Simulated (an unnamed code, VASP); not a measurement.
InP: VASP beside the unnamed code

File INCAR:

```
ALGO = Normal
EDIFF = 1E-6
ENCUT = 520
ISIF = 2
ISMEAR = 0
LASPH = True
LCHARG = True
LELF = True
LREAL = False
LVHAR = True
LWAVE = False
NBANDS = 16
NELM = 100
PREC = Accurate
SIGMA = 0.01
```

The input KPOINTS:

```
k-points
0
Gamma
  4 4 4
```

File POSCAR:

```
InP
1.0
    0.0081000000      3.0755200000      2.9481400000
    2.9108200000      0.0869400000      2.8693000000
    2.9355600000      3.0214200000      0.0622000000
In P
1 1
Direct
    0.9929800000      0.0345700000      0.9994200000
    0.2170170198      0.2747438302      0.2822903177
```

Input for the unnamed code:

```yaml
crystal:
  lattice:
    - [0.0081, 3.07552, 2.94814]
    - [2.91082, 0.08694, 2.8693]
    - [2.93556, 3.02142, 0.0622]
  atoms:
    - { symbol: In, position: [0.99298, 0.03457, 0.99942] }
    - { symbol: P, position: [0.21701701982851965, 0.27474383020402315, 0.28229031765827106] }
basis:
  ecutwfc: 540.0
  xc_grid: 2
kpoints:
  mp_grid:
    grid: [4, 4, 4]
hamiltonian:
  xc: lda
scf:
  convergence:
    dr2_threshold: 1.0e-09
  occupations:
    method: fixed
output:
  forces: true
  stress: true
```

Alike in both runs: task single point; functional LDA; k mesh 4 × 4 × 4; no spin polarisation.

|  | VASP | unnamed code |
| --- | --- | --- |
| version | VASP 6.6.1 | unnamed code |
| potentials or method | VASP PAW LDA potentials, release 64 (In_d, P), cutoff 520 eV | plane waves, PAW |
| occupations | gaussian, width 0.01 eV | fixed |
| valence electrons in the cell | 18 | 18 |

The unnamed code gave:

| Item | Value |
| --- | --- |
| pressure (GPa) | -0.3 |
| traceless stress, the component that is largest in VASP (GPa) | -4.75 |
| rms of the force components (eV/Å) | 0.729 |

What did VASP give for the same quantities?

Pressure (GPa): -0.3; traceless stress, the component that is largest in VASP (GPa): -4.75; rms of the force components (eV/Å): 0.725.

LDA's correlation is that of Perdew and Zunger in VASP and of Perdew and Wang (1992) in the unnamed code. Atom by atom the forces differ by 0.004 eV/Å (rms over components). The unnamed code's warnings: stress scf threshold loose.

The k mesh is coarse, so the values compare programs but aren't converged.
